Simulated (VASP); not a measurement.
# CrSi8Mo3 (P4/mmm) in VASP: relaxation of cell and atoms with PBE

Aim: the relaxation of cell and atoms of CrSi8Mo3 with PBE.

All numbers are computed with VASP 6.6.1; they aren't measurements. Logs are shortened: lines on timing, memory, paths and dates and some standing lists are left out, and cuts for length are marked.

## Step 1: The cell of the first run

It takes space group P4/mmm (No. 123, tetragonal). Conventional cell: a = 4.510 Å, b = 4.510 Å, c = 7.797 Å, α = 90.00°, β = 90.00°, γ = 90.00°. Within 3.4 Å of Cr (site symmetry 4/mmm) lie 10 Si at 2.57 to 2.58 Å and 4 Mo at 3.19 Å. Within 3.3 Å of Si (site symmetry 2mm) lie 9 Si at 2.52 to 3.19 Å and 2 Cr at 2.58 Å and 3 Mo at 2.58 to 2.64 Å. Within 3.4 Å of Si (site symmetry 4mm) lie 1 Cr at 2.57 Å and 9 Si at 2.61 to 3.19 Å and 4 Mo at 2.62 Å. Si (site symmetry 4mm) has 9 Si at 2.59 to 3.19 Å and 5 Mo at 2.60 to 2.61 Å within 3.4 Å. Within 3.4 Å of Mo (site symmetry mmm) lie 10 Si at 2.60 to 2.64 Å and 4 Mo at 3.19 Å. Within 3.4 Å of Mo (site symmetry 4/mmm) lie 10 Si at 2.58 to 2.61 Å and 4 Cr at 3.19 Å.

## Step 2: Relaxation of cell and atoms, PBE

INCAR

```
SYSTEM = CrSi8Mo3
  PREC = Accurate
  ENCUT = 600
  EDIFF = 1E-6
  ISMEAR = 0
  SIGMA = 0.1
  LREAL = .False.
  LASPH = .True.
  NELM = 60
  ALGO = Fast
  ISIF = 3
  LWAVE = .False.
  LCHARG = .False.
  GGA = PE
  IBRION = 2
  NSW = 100
  EDIFFG = -0.01
```

KPOINTS

```
Automatic mesh
0
Gamma
  8 8 6
  0 0 0
```

POSCAR

```
CrSi8Mo3
1.0
    4.5096727000      0.0000000000      0.0000000000
    0.0000000000      4.5096727000      0.0000000000
    0.0000000000      0.0000000000      7.7968965000
Cr Si Mo
1 8 3
Direct
    0.0000000000      0.0000000000      0.5000000000
    0.0000000000      0.5000000000      0.6615480000
    0.0000000000      0.0000000000      0.1702970000
    0.5000000000      0.5000000000      0.1657770000
    0.5000000000      0.0000000000      0.6615480000
    0.0000000000      0.5000000000      0.3384520000
    0.0000000000      0.0000000000      0.8297030000
    0.5000000000      0.5000000000      0.8342230000
    0.5000000000      0.0000000000      0.3384520000
    0.0000000000      0.5000000000      0.0000000000
    0.5000000000      0.5000000000      0.5000000000
    0.5000000000      0.0000000000      0.0000000000
```

Potentials or basis: VASP PAW PBE potentials, release 64 (Cr_pv, Si, Mo_sv).

Run with:

```sh
> cat potpaw_PBE.64/Cr_pv/POTCAR potpaw_PBE.64/Si/POTCAR potpaw_PBE.64/Mo_sv/POTCAR > POTCAR
> mpirun -np 1 vasp_std > vasp.out
```

OUTCAR:

```text
SYSTEM = CrSi8Mo3
   PREC = Accurate
   ENCUT = 600
   EDIFF = 1E-6
   ISMEAR = 0
   LREAL = .False.
   LASPH = .True.
   NELM = 60
   ISIF = 3
   GGA = PE
   IBRION = 2
   NSW = 100
   EDIFFG = -0.01

 ion  position               nearest neighbor table
   1  0.000  0.000  0.500-   3 2.57   7 2.57   5 2.58   6 2.58   2 2.58   9 2.58   2 2.58   6 2.58
                             5 2.58   9 2.58  11 3.19  11 3.19  11 3.19  11 3.19
   2  0.000  0.500  0.662-   6 2.52   1 2.58  11 2.58   1 2.58  11 2.58   7 2.61   7 2.61   8 2.63
                             8 2.63  10 2.64
   3  0.000  0.000  0.170-   1 2.57   6 2.61   9 2.61   6 2.61   9 2.61  10 2.62  10 2.62  12 2.62
                            12 2.62   7 2.66
   4  0.500  0.500  0.166-   8 2.59  10 2.60  12 2.60  12 2.60  10 2.60  11 2.61   9 2.63   9 2.63
                             6 2.63   6 2.63
   5  0.500  0.000  0.662-   9 2.52   1 2.58  11 2.58  11 2.58   1 2.58   7 2.61   7 2.61   8 2.63
                             8 2.63  12 2.64
   6  0.000  0.500  0.338-   2 2.52   1 2.58  11 2.58   1 2.58  11 2.58   3 2.61   3 2.61   4 2.63
                             4 2.63  10 2.64
   7  0.000  0.000  0.830-   1 2.57   2 2.61   5 2.61   2 2.61   5 2.61  10 2.62  10 2.62  12 2.62
                            12 2.62   3 2.66
   8  0.500  0.500  0.834-   4 2.59  10 2.60  12 2.60  12 2.60  10 2.60  11 2.61   5 2.63   5 2.63
                             2 2.63   2 2.63
   9  0.500  0.000  0.338-   5 2.52   1 2.58  11 2.58  11 2.58   1 2.58   3 2.61   3 2.61   4 2.63
                             4 2.63  12 2.64
  10  0.000  0.500  0.000-   4 2.60   8 2.60   4 2.60   8 2.60   3 2.62   7 2.62   7 2.62   3 2.62
                             2 2.64   6 2.64  12 3.19  12 3.19  12 3.19  12 3.19
  11  0.500  0.500  0.500-   2 2.58   5 2.58   6 2.58   9 2.58   5 2.58   9 2.58   2 2.58   6 2.58
                             8 2.61   4 2.61   1 3.19   1 3.19   1 3.19   1 3.19
  12  0.500  0.000  0.000-   4 2.60   8 2.60   4 2.60   8 2.60   7 2.62   3 2.62   3 2.62   7 2.62
                             5 2.64   9 2.64  10 3.19  10 3.19  10 3.19  10 3.19

  LATTYP: Found a simple tetragonal cell.
 ALAT       =     4.5096727000
 C/A-ratio  =     1.7289273565

  Lattice vectors:

 A1 = (   4.5096727000,   0.0000000000,   0.0000000000)
 A2 = (   0.0000000000,   4.5096727000,   0.0000000000)
 A3 = (   0.0000000000,   0.0000000000,   7.7968965000)

Analysis of symmetry for initial positions (statically):
=====================================================================
 Subroutine PRICEL returns:
 Original cell was already a primitive cell.

 Routine SETGRP: Setting up the symmetry group for a
 simple tetragonal supercell.

 Subroutine GETGRP returns: Found 16 space group operations
 (whereof 16 operations were pure point group operations)
 out of a pool of 16 trial point group operations.

The static configuration has the point symmetry D_4h.

Analysis of symmetry for dynamics (positions and initial velocities):
=====================================================================
 Subroutine PRICEL returns:
 Original cell was already a primitive cell.

 Routine SETGRP: Setting up the symmetry group for a
 simple tetragonal supercell.

 Subroutine GETGRP returns: Found 16 space group operations
 (whereof 16 operations were pure point group operations)
 out of a pool of 16 trial point group operations.

The dynamic configuration has the point symmetry D_4h.

 Subroutine INISYM returns: Found 16 space group operations
 (whereof 16 operations are pure point group operations),
 and found     1 'primitive' translations

----------------------------------------------------------------------------------------

                                     Primitive cell

  volume of cell :     158.5666

  direct lattice vectors                    reciprocal lattice vectors
     4.509672700  0.000000000  0.000000000     0.221745583  0.000000000  0.000000000
     0.000000000  4.509672700  0.000000000     0.000000000  0.221745583  0.000000000
     0.000000000  0.000000000  7.796896500     0.000000000  0.000000000  0.128256159

  length of vectors
     4.509672700  4.509672700  7.796896500     0.221745583  0.221745583  0.128256159

  position of ions in fractional coordinates (direct lattice)
     0.000000000  0.000000000  0.500000000
[... 40 lines left out ...]
     0.000000000  0.000000000  0.021376027     0.000000000  0.000000000  0.166666667

  Length of vectors
     0.027718198  0.027718198  0.021376027

  Shift w.r.t. Gamma in fractional coordinates (k-lattice)
     0.000000000  0.000000000  0.000000000

 Subroutine IBZKPT returns following result:
 ===========================================

 Found     60 irreducible k-points:

 Following reciprocal coordinates:
            Coordinates               Weight
  0.000000  0.000000  0.000000      1.000000
  0.125000  0.000000  0.000000      4.000000
  0.250000  0.000000  0.000000      4.000000
  0.375000  0.000000  0.000000      4.000000
  0.500000  0.000000  0.000000      2.000000
  0.125000  0.125000  0.000000      4.000000
[... 16 lines left out ...]
  0.375000  0.125000  0.166667     16.000000
  0.500000  0.125000  0.166667      8.000000
 [... further k-points ...]
   k-points           NKPTS =     60   k-points in BZ     NKDIM =     60   number of bands    NBANDS=     51
   number of dos      NEDOS =    301   number of ions     NIONS =     12
   total plane-waves  NPLWV =  82944
   dimension x,y,z NGX =    36 NGY =   36 NGZ =   64
   dimension x,y,z NGXF=    72 NGYF=   72 NGZF=  128
   ions per type =               1   8   3
   NGX,Y,Z   is equivalent  to a cutoff of  13.27, 13.27, 13.65 a.u.
   NGXF,Y,Z  is equivalent  to a cutoff of  26.54, 26.54, 27.29 a.u.
 SYSTEM =  CrSi8Mo3
   PREC   = accura    normal or accurate (medium, high low for compatibility)
   ISTART =      0    job   : 0-new  1-cont  2-samecut
   ICHARG =      2    charge: 1-file 2-atom 10-const
   ISPIN  =      1    spin polarized calculation?
   LNONCOLLINEAR =      F non collinear calculations
   LSORBIT =      F    spin-orbit coupling
   LASPH  =      T    aspherical Exc in radial PAW
   ENCUT  =  600.0 eV  44.10 Ry    6.64 a.u.   9.01  9.01 15.57*2*pi/ulx,y,z
   NELM   =     60;   NELMIN=  2; NELMDL= -5     # of ELM steps
   EDIFF  = 0.1E-05   stopping-criterion for ELM
   LREAL  =      F    real-space projection
   EDIFFG = -.1E-01   stopping-criterion for IOM
   NSW    =    100    number of steps for IOM
   IBRION =      2    ionic relax: 0-MD 1-quasi-New 2-CG
   NFREE  =      1    steps in history (QN), initial steepest desc. (CG)
   ISIF   =      3    stress and relaxation
   ISYM   =      2    0-nonsym 1-usesym 2-fastsym
   POTIM  = 0.5000    time-step for ionic-motion
   TEBEG  =    0.0;   TEEND  =   0.0 temperature during run
   PSTRESS=    0.0 pullay stress
   NELECT =      86.0000    total number of electrons
   NUPDOWN=      -1.0000    fix difference up-down
   EMIN   =  10.00;   EMAX   =-10.00  energy-range for DOS
   EFERMI =   0.00;   METHOD = LEGACY
   ISMEAR =     0;   SIGMA  =   0.10  broadening in eV -4-tet -1-fermi 0-gaus
   EFERMI_NEDOS =   21; number of points for ismear=-14 and -15
   IALGO  =     68    algorithm
   IMIX   =      4    mixing-type and parameters
     AMIX     =   0.40;   BMIX     =  1.00
     AMIX_MAG =   1.60;   BMIX_MAG =  1.00
  volume/ion in A,a.u.               =      13.21        89.17
  Fermi-wavevector in a.u.,A,eV,Ry     =   1.335069  2.522915 24.251150  1.782409
  Thomas-Fermi vector in A             =   2.463802
   LORBIT       =      0    0 simple, 1 ext, 2 COOP (PROOUT), +10 PAW based schemes
   GGA     = PE    functional components
   LHFCALC =     F    Hartree Fock is set to
   AEXX    =    0.0000 exact exchange contribution
   IVDW    =     0    specifies the selected vdW correction
   LEPSILON=     F    determine dielectric tensor
   LRPA    =     F    only Hartree local field effects (RPA)
 conjugate gradient relaxation of ions
 non-spin polarized calculation
 RMM-DIIS sequential band-by-band and
 Gauss-broadening in eV      SIGMA  =   0.10
  energy-cutoff  :      600.00
  volume of cell :      158.57
 maximum number of plane-waves:      5336
   NGX = 19   NGY = 19   NGZ = 31

 number of electron      86.0000006 magnetization

 Free energy of the ion-electron system (eV)
  ---------------------------------------------------
  ext. energy  EPLUGINS =         0.00000000
  ---------------------------------------------------
  free energy    TOTEN  =       -91.05201006 eV

  energy without entropy =      -91.04711287  energy(sigma->0) =      -91.04956146

 E-fermi :  11.9704     XC(G=0): -12.3723

 val. band max:       11.9631851144   @ k =   0.2500   0.1250   0.0000
 cond. band min:      11.9713948647   @ k =   0.3750   0.0000   0.0000
 fundamental gap:      0.0082097503
 Fermi energy:        11.9704052223

 k-point     1 :       0.0000    0.0000    0.0000
  band No.  band energies     occupation
      1     -48.7181      2.00000
      2     -48.7032      2.00000
      3     -48.6804      2.00000
      4     -31.0026      2.00000
      5     -31.0026      2.00000
      6     -30.8934      2.00000
[... 1285 lines left out ...]
     50      14.2925      0.00000
     51      14.9121      0.00000

 [... further k-points ...]

------------------------ aborting loop because EDIFF is reached ----------------------------------------

  FORCE on cell =-STRESS in cart. coord.  units (eV):
  Direction    XX          YY          ZZ          XY          YZ          ZX
  --------------------------------------------------------------------------------------
  -------------------------------------------------------------------------------------
  Total        0.0926272      0.0926272      0.0518286      0.0000000     -0.0000000      0.0000000
  in kB        0.9359168      0.9359168      0.5236823      0.0000000     -0.0000000      0.0000000
  external PRESSURE =       0.7985053 kB  Pullay stress =       0.0000000 kB

 VOLUME and BASIS-vectors are now :
 -----------------------------------------------------------------------------
  energy-cutoff  :      600.00
  volume of cell :      158.57
      direct lattice vectors                 reciprocal lattice vectors
     4.509672700  0.000000000  0.000000000     0.221745583  0.000000000  0.000000000
     0.000000000  4.509672700  0.000000000     0.000000000  0.221745583  0.000000000
     0.000000000  0.000000000  7.796896500     0.000000000  0.000000000  0.128256159

 POSITION                                       TOTAL-FORCE (eV/Angst)
 -----------------------------------------------------------------------------------
      0.00000      0.00000      3.89845         0.000000     -0.000000      0.000000
      0.00000      2.25484      5.15802        -0.000000     -0.000000     -0.000831
      0.00000      0.00000      1.32779        -0.000000     -0.000000      0.008878
      2.25484      2.25484      1.29255         0.000000      0.000000      0.004118
      2.25484      0.00000      5.15802         0.000000     -0.000000     -0.000831
      0.00000      2.25484      2.63888         0.000000     -0.000000      0.000831
      0.00000      0.00000      6.46911         0.000000     -0.000000     -0.008878
      2.25484      2.25484      6.50435         0.000000      0.000000     -0.004118
      2.25484      0.00000      2.63888        -0.000000     -0.000000      0.000831
      0.00000      2.25484      0.00000         0.000000     -0.000000      0.000000
      2.25484      2.25484      3.89845         0.000000     -0.000000      0.000000
      2.25484      0.00000      0.00000         0.000000     -0.000000      0.000000
 -----------------------------------------------------------------------------------
    total drift:                                0.000000      0.000000     -0.000000

  FREE ENERGIE OF THE ION-ELECTRON SYSTEM (eV)
  ---------------------------------------------------
  free  energy   TOTEN  =       -91.0520100561 eV

  energy  without entropy=      -91.0471128722  energy(sigma->0) =      -91.04956146

 reached required accuracy - stopping structural energy minimisation
```

Wall time 22 min (1 thread of Oxide Virtual Turin-like, shared host); peak memory 0.58 GiB.

What came out:

```
Free energy                  : -91.0520 eV
Pressure after relaxing      : 0.1 GPa
Largest force after relaxing : 0.009 eV/Å
Band gap on the k mesh       : zero (bands 43 and 44 overlap by 0.77 eV)
```

Forces in eV/Å, atoms in the order of the input:
```
Cr   0.000  0.000  0.000
Si   0.000  0.000 -0.001
Si   0.000  0.000  0.009
Si   0.000  0.000  0.004
Si   0.000  0.000 -0.001
Si   0.000  0.000  0.001
Si   0.000  0.000 -0.009
Si   0.000  0.000 -0.004
Si   0.000  0.000  0.001
Mo   0.000  0.000  0.000
Mo   0.000  0.000  0.000
Mo   0.000  0.000  0.000
```

Final structure:
```xyz
12
Lattice="4.5097 0.0000 0.0000 0.0000 4.5097 0.0000 0.0000 0.0000 7.7969" Properties=species:S:1:pos:R:3 pbc="T T T"
Cr    0.0000    0.0000    3.8984
Si    0.0000    2.2548    5.1580
Si    0.0000    0.0000    1.3278
Si    2.2548    2.2548    1.2925
Si    2.2548    0.0000    5.1580
Si    0.0000    2.2548    2.6389
Si    0.0000    0.0000    6.4691
Si    2.2548    2.2548    6.5044
Si    2.2548    0.0000    2.6389
Mo    0.0000    2.2548    0.0000
Mo    2.2548    2.2548    3.8984
Mo    2.2548    0.0000    0.0000
```

Levels at points of the mesh, in eV from the Fermi level:
```tsv
k point	band 40	band 41	band 42	band 43	band 44	band 45	band 46	band 47
(0.00, 0.00, 0.00)	-0.49	-0.49	-0.42	-0.42	0.11	0.54	1.40	1.81
(0.50, 0.00, 0.00)	-1.55	-1.50	-0.81	-0.66	0.20	0.41	1.17	1.84
(0.50, 0.50, 0.00)	-0.65	-0.60	-0.59	-0.59	1.14	1.28	1.97	1.98
(0.00, 0.00, 0.50)	-1.59	-1.59	0.12	0.20	0.53	0.58	1.52	1.52
(0.50, 0.00, 0.50)	-1.90	-1.88	-1.87	-1.63	1.04	1.20	1.47	1.54
(0.50, 0.50, 0.50)	-0.47	-0.45	-0.45	-0.42	1.20	1.67	2.31	2.32
```

Caveat: the relaxation stopped at its first step, so nothing moved; the run has no spin polarisation. Spin polarisation is off, so any magnetic state and its effect on volume and gap are missing.
